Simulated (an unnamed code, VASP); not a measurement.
One calculation of CaF2, two programs

```
Ca F
1.0
     3.74957    0.00000    0.00000
     0.00000    3.74957    0.00000
     0.00000    0.00000    3.02289
Ca F
1 2
Direct
  0.00000 0.00000 0.50000
  0.00000 0.50000 0.00000
  0.50000 0.00000 0.00000
```

Alike in both runs: task single point; functional RPBE; k mesh 1 × 1 × 2; occupations gaussian, width 0.1 eV; no spin polarisation.

```csv
,VASP,unnamed code
version,VASP 6.6.1,unnamed code
potentials or method,"VASP PAW PBE potentials, release 64 (Ca_sv, F), cutoff 600 eV","scalar-relativistic, plane waves, PAW"
valence electrons in the cell,24,24
```

The unnamed code gave:

| Item | Value |
| --- | --- |
| gap on the k mesh at the Fermi level (eV) | 5.62 |
| least direct gap on the mesh (eV) | 5.68 |
| pressure (GPa) | 5.4 |
| traceless stress, the component that is largest in VASP (GPa) | -11.43 |

**Question.** Estimate VASP's values.

**Answer.** gap on the k mesh at the Fermi level (eV): 5.61; least direct gap on the mesh (eV): 5.67; pressure (GPa): 5.5; traceless stress, the component that is largest in VASP (GPa): -11.37.

VASP's potentials were made for PBE, not for RPBE. With one functional, cell and mesh, what is left measures potentials, basis and numerics. The unnamed code's warnings: force scf threshold loose, stress scf threshold loose.

The k mesh is coarse, so the values compare programs but aren't converged.

How long it took:

|  | VASP | unnamed code |
| --- | --- | --- |
| wall time | not given | 1.1 s |
| run on | 1 core | 1 thread |
| processor | Intel Xeon 8259CL | not recorded |
| launch command | `mpirun -np 1 vasp_std > vasp.out` | `dft run input.yaml --threads 1 --pin off --max-ram 1331MiB --backend cpu --events-out ev --progress --plain --runs-dir out` |

Each run was timed once on a host shared with other jobs, which can slow it. A time includes anything else that the run computed. The unnamed code was a development build. These times show the scale of the cost.
